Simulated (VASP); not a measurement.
# Al3BP4 (P-3m1) in VASP: single point with PBE

Aim: the single point of Al3BP4 with PBE.

Program: VASP 6.6.1. These are calculated values, not measurements. Logs are shortened: lines on timing, memory, paths and dates and some standing lists are left out, and cuts for length are marked.

**1. The cell of the first run**

The structure is trigonal, space group P-3m1 (No. 164). The conventional cell has a = 3.491 Å, b = 3.491 Å, c = 11.207 Å, α = 90.00°, β = 90.00°, γ = 120.00°. Within 3.3 Å of Al (site symmetry -3m) lie 6 P at 2.50 Å and 2 Al at 2.93 Å. Within 3.3 Å of Al (site symmetry 3m) lie 6 P at 2.49 to 2.54 Å and 1 B at 2.67 Å and 1 Al at 2.93 Å. B (site symmetry -3m) has 6 P at 2.31 Å and 2 Al at 2.67 Å within 3.0 Å. Within 3.1 Å of P (site symmetry 3m) lie 3 B at 2.31 Å and 3 Al at 2.54 Å and 3 P at 3.02 Å. P (site symmetry 3m) has 6 Al at 2.49 to 2.50 Å within 3.3 Å.

The cell was generated, and may not be a known phase.

**2. Single point, PBE**

The input, INCAR:

```
SYSTEM = Al3BP4
PREC = Accurate
ENCUT = 500
EDIFF = 1E-6
ISMEAR = 0
SIGMA = 0.2
LREAL = .False.
LASPH = .True.
NELM = 120
ALGO = Normal
ISIF = 2
LWAVE = .False.
LCHARG = .True.
GGA = PE
LELF = .True.
LVHAR = .True.
NBANDS = 26
GGA_COMPAT = .False.
```

The input, KPOINTS:

```
Automatic mesh
0
Gamma
  5 5 2
  0 0 0
```

The input, POSCAR:

```
Al3BP4
1.0
    3.4907015656      0.0000000000      0.0000000000
   -1.7453507828      3.0230362328      0.0000000000
    0.0000000000      0.0000000000     11.2071036890
Al B P
3 1 4
Direct
    0.0000000000      0.0000000000      0.0000000000
    0.0000000000      0.0000000000      0.7381795838
    0.0000000000      0.0000000000      0.2618204162
    0.0000000000      0.0000000000      0.5000000000
    0.6666666667      0.3333333333      0.3998991690
    0.6666666667      0.3333333333      0.8686904384
    0.3333333333      0.6666666667      0.6001008310
    0.3333333333      0.6666666667      0.1313095616
```

Potentials or basis: VASP PAW PBE potentials, release 64 (Al, B, P).

Run with:

```console
$ cat potpaw_PBE.64/Al/POTCAR potpaw_PBE.64/B/POTCAR potpaw_PBE.64/P/POTCAR > POTCAR
$ mpirun -np 1 vasp_std > vasp.out
```

OUTCAR:

```text
SYSTEM = Al3BP4
   PREC = Accurate
   ENCUT = 500
   EDIFF = 1E-6
   ISMEAR = 0
   LREAL = .False.
   LASPH = .True.
   NELM = 120
   ISIF = 2
   GGA = PE

 ion  position               nearest neighbor table
   1  0.000  0.000  0.000-   6 2.50   8 2.50   8 2.50   6 2.50   6 2.50   8 2.50   2 2.93   3 2.93

   2  0.000  0.000  0.738-   6 2.49   6 2.49   6 2.49   7 2.54   7 2.54   7 2.54   4 2.67   1 2.93

   3  0.000  0.000  0.262-   8 2.49   8 2.49   8 2.49   5 2.54   5 2.54   5 2.54   4 2.67   1 2.93

   4  0.000  0.000  0.500-   5 2.31   7 2.31   7 2.31   5 2.31   5 2.31   7 2.31   2 2.67   3 2.67

   5  0.667  0.333  0.400-   4 2.31   4 2.31   4 2.31   3 2.54   3 2.54   3 2.54
   6  0.667  0.333  0.869-   2 2.49   2 2.49   2 2.49   1 2.50   1 2.50   1 2.50
   7  0.333  0.667  0.600-   4 2.31   4 2.31   4 2.31   2 2.54   2 2.54   2 2.54
   8  0.333  0.667  0.131-   3 2.49   3 2.49   3 2.49   1 2.50   1 2.50   1 2.50

  LATTYP: Found a hexagonal cell.
 ALAT       =     3.4907015656
 C/A-ratio  =     3.2105591035

  Lattice vectors:

 A1 = (   3.4907015656,   0.0000000000,   0.0000000000)
 A2 = (  -1.7453507828,   3.0230362328,   0.0000000000)
 A3 = (   0.0000000000,   0.0000000000,  11.2071036890)

Analysis of symmetry for initial positions (statically):
=====================================================================
 Subroutine PRICEL returns:
 Original cell was already a primitive cell.

 Routine SETGRP: Setting up the symmetry group for a
 hexagonal supercell.

 Subroutine GETGRP returns: Found 12 space group operations
 (whereof 12 operations were pure point group operations)
 out of a pool of 24 trial point group operations.

The static configuration has the point symmetry D_3d.

Analysis of symmetry for dynamics (positions and initial velocities):
=====================================================================
 Subroutine PRICEL returns:
 Original cell was already a primitive cell.

 Routine SETGRP: Setting up the symmetry group for a
 hexagonal supercell.

 Subroutine GETGRP returns: Found 12 space group operations
 (whereof 12 operations were pure point group operations)
 out of a pool of 24 trial point group operations.

The dynamic configuration has the point symmetry D_3d.

 Subroutine INISYM returns: Found 12 space group operations
 (whereof 12 operations are pure point group operations),
[... 96 lines left out ...]
   NSW    =      0    number of steps for IOM
   IBRION =     -1    ionic relax: 0-MD 1-quasi-New 2-CG
   NFREE  =      0    steps in history (QN), initial steepest desc. (CG)
   ISIF   =      2    stress and relaxation
   ISYM   =      2    0-nonsym 1-usesym 2-fastsym
   POTIM  = 0.5000    time-step for ionic-motion
   TEBEG  =    0.0;   TEEND  =   0.0 temperature during run
   PSTRESS=    0.0 pullay stress
   NELECT =      32.0000    total number of electrons
   NUPDOWN=      -1.0000    fix difference up-down
   EMIN   =  10.00;   EMAX   =-10.00  energy-range for DOS
   EFERMI =   0.00;   METHOD = LEGACY
   ISMEAR =     0;   SIGMA  =   0.20  broadening in eV -4-tet -1-fermi 0-gaus
   EFERMI_NEDOS =   21; number of points for ismear=-14 and -15
   IALGO  =     38    algorithm
   IMIX   =      4    mixing-type and parameters
     AMIX     =   0.40;   BMIX     =  1.00
     AMIX_MAG =   1.60;   BMIX_MAG =  1.00
  volume/ion in A,a.u.               =      14.78        99.76
  Fermi-wavevector in a.u.,A,eV,Ry     =   1.058868  2.000970 15.254861  1.121201
  Thomas-Fermi vector in A             =   2.194193
   LORBIT       =      0    0 simple, 1 ext, 2 COOP (PROOUT), +10 PAW based schemes
   GGA     = PE    functional components
   LHFCALC =     F    Hartree Fock is set to
   AEXX    =    0.0000 exact exchange contribution
   IVDW    =     0    specifies the selected vdW correction
   LEPSILON=     F    determine dielectric tensor
   LRPA    =     F    only Hartree local field effects (RPA)
 non-spin polarized calculation
 Gauss-broadening in eV      SIGMA  =   0.20
  energy-cutoff  :      500.00
  volume of cell :      118.26
 maximum number of plane-waves:      3027
 NGX is ok and might be reduce to    28

 number of electron      31.9999997 magnetization

 Free energy of the ion-electron system (eV)
  ---------------------------------------------------
  ext. energy  EPLUGINS =         0.00000000
  ---------------------------------------------------
  free energy    TOTEN  =       -39.05406066 eV

  energy without entropy =      -38.98239544  energy(sigma->0) =      -39.01822805

 E-fermi :   8.1003     XC(G=0): -10.6776

 val. band max:        8.0412124851   @ k =   0.2000   0.0000   0.5000
 cond. band min:       8.1081432545   @ k =   0.2000   0.0000   0.0000
 fundamental gap:      0.0669307694
 Fermi energy:         8.1002977096

 k-point     1 :       0.0000    0.0000    0.0000
  band No.  band energies     occupation
      1      -6.3055      2.00000
      2      -5.1165      2.00000
      3      -4.6286      2.00000
      4      -2.8174      2.00000
      5       0.0293      2.00000
      6       3.7480      2.00000
[... 279 lines left out ...]
     25      14.0328      0.00000
     26      14.3052      0.00000

------------------------ aborting loop because EDIFF is reached ----------------------------------------

  FORCE on cell =-STRESS in cart. coord.  units (eV):
  Direction    XX          YY          ZZ          XY          YZ          ZX
  --------------------------------------------------------------------------------------
  -------------------------------------------------------------------------------------
  Total       -0.2142116     -0.2142116      0.1204910      0.0000000     -0.0000000      0.0000000
  in kB       -2.9020451     -2.9020451      1.6323596      0.0000000     -0.0000000      0.0000000
  external PRESSURE =      -1.3905769 kB  Pullay stress =       0.0000000 kB

 VOLUME and BASIS-vectors are now :
 -----------------------------------------------------------------------------
  energy-cutoff  :      500.00
  volume of cell :      118.26
      direct lattice vectors                 reciprocal lattice vectors
     3.490701566  0.000000000  0.000000000     0.286475364  0.165396628  0.000000000
    -1.745350783  3.023036233  0.000000000     0.000000000  0.330793257  0.000000000
     0.000000000  0.000000000 11.207103689     0.000000000  0.000000000  0.089229120

 POSITION                                       TOTAL-FORCE (eV/Angst)
 -----------------------------------------------------------------------------------
      0.00000      0.00000      0.00000        -0.000000      0.000000     -0.000000
      0.00000      0.00000      8.27286        -0.000000      0.000000      0.017308
      0.00000      0.00000      2.93425        -0.000000     -0.000000     -0.017308
      0.00000      0.00000      5.60355        -0.000000      0.000000     -0.000000
      1.74535      1.00768      4.48171        -0.000000     -0.000000     -0.020987
      1.74535      1.00768      9.73550        -0.000000      0.000000     -0.040568
     -0.00000      2.01536      6.72539         0.000000      0.000000      0.020987
     -0.00000      2.01536      1.47160         0.000000      0.000000      0.040568
 -----------------------------------------------------------------------------------
    total drift:                                0.000000     -0.000000     -0.000000

  FREE ENERGIE OF THE ION-ELECTRON SYSTEM (eV)
  ---------------------------------------------------
  free  energy   TOTEN  =       -39.0540606614 eV

  energy  without entropy=      -38.9823954408  energy(sigma->0) =      -39.01822805
```

It took 50 s on 1 thread of Intel Xeon 8481C, shared host; peak memory 0.23 GiB.

Results:

```
Free energy            : -39.0541 eV
Pressure               : -0.1 GPa
Largest force          : 0.041 eV/Å
Band gap on the k mesh : zero (bands 16 and 17 overlap by 0.93 eV)
```

Forces in eV/Å, atoms in the order of the input:
```
Al   0.000  0.000  0.000
Al   0.000  0.000  0.017
Al   0.000  0.000 -0.017
B    0.000  0.000  0.000
P    0.000  0.000 -0.021
P    0.000  0.000 -0.041
P    0.000  0.000  0.021
P    0.000  0.000  0.041
```

Stress tensor (GPa, compression positive):
```
-0.29  0.00  0.00
 0.00 -0.29  0.00
 0.00  0.00  0.16
```

Levels at points of the mesh, in eV from the Fermi level:
```tsv
k point	band 14	band 15	band 16	band 17	band 18	band 19
(0.00, 0.00, 0.00)	-0.19	-0.19	0.55	1.49	1.93	2.96
(0.00, 0.00, 0.50)	-0.34	-0.15	-0.15	1.60	1.89	3.04
```

Caveat: the k points lie up to 0.42 Å⁻¹ apart, too coarse for converged energies and pressures of a metal.

The gap in the log of VASP goes by the Fermi energy; the results here count the filled bands.